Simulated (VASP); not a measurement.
BPF2: relaxation of the atoms with PBE+D3(BJ)

The system is BPF2, a slab with vacuum.

```
CELL_PARAMETERS angstrom
3.34516 0.00000 0.00000
-1.67258 2.84019 0.00000
0.00000 0.00000 32.00000
ATOMIC_POSITIONS crystal
B 0.33333 0.66667 0.50972
P 0.66667 0.33333 0.49011
F 0.33333 0.66667 0.55303
F 0.66667 0.33333 0.43995
```

This cell differs from its parent crystal: strain along x +0.020.

```json
{
 "Program": "VASP 6.6.1",
 "Task": "relaxation of the atoms",
 "Functional": "PBE",
 "Dispersion": "D3(BJ)",
 "Potentials or basis": "VASP PAW PBE potentials, release 64 (B, P, F)",
 "Cutoff": "520 eV",
 "k mesh": "9 × 9 × 1",
 "Occupations": "gaussian, width 0.02 eV",
 "Spin": "no spin polarisation",
 "Dipole correction": "yes",
 "Further INCAR settings": "ALGO = Normal; EDIFF = 1e-06; IBRION = 2; EDIFFG = -0.01; NSW = 60"
}
```

```
Energy gained by relaxing    : 0.3 meV/atom
Ionic steps                  : 16
Largest force after relaxing : 0.007 eV/Å
Band gap on the k mesh       : 0.92 eV, direct
Dispersion energy per atom   : -0.097 eV
```

Forces on the atoms (eV/Å):
```
B    0.000  0.005 -0.004
P    0.000  0.000  0.002
F    0.000 -0.004 -0.004
F    0.000 -0.001  0.005
```

The path:
```tsv
step	energy change (eV)	largest force (eV/Å)	pressure (GPa)
1	0.0000	0.2394	-0.20
2	0.0027	0.4074	-0.41
3	-0.0011	0.0481	-0.28
4	-0.0012	0.0295	-0.26
5	-0.0012	0.0232	-0.27
6	-0.0012	0.0187	-0.26
7	-0.0012	0.0265	-0.26
8	-0.0012	0.0257	-0.26
9	-0.0012	0.0184	-0.25
10	-0.0012	0.0172	-0.25
11	-0.0012	0.0142	-0.25
12	-0.0013	0.0141	-0.26
13	-0.0013	0.0361	-0.27
14	-0.0013	0.0213	-0.26
15	-0.0013	0.0148	-0.26
16	-0.0013	0.0067	-0.26
```

Final structure:
```xyz
4
Lattice="3.3452 0.0000 0.0000 -1.6726 2.8402 0.0000 0.0000 0.0000 32.0000" Properties=species:S:1:pos:R:3 pbc="T T T"
B     0.0000    1.8928   16.3070
P     1.6726    0.9528   15.6867
F     0.0000    1.8859   17.6986
F     1.6726    0.9488   14.0777
```

Levels at points of the mesh, in eV from the valence-band top:
```
           k point  band 8  band 9  band 10  band 11  band 12  band 13  band 14  band 15
(0.00, 0.00, 0.00)   -4.50   -4.46    -0.12     0.00     0.92     4.63     4.79     5.62
```

Wall time 16 min on 1 thread of AMD EPYC 9R45 (Zen 5) (shared host), peak memory 0.53 GiB.

Caveat: the cell differs from its parent crystal (strain along x +0.020).
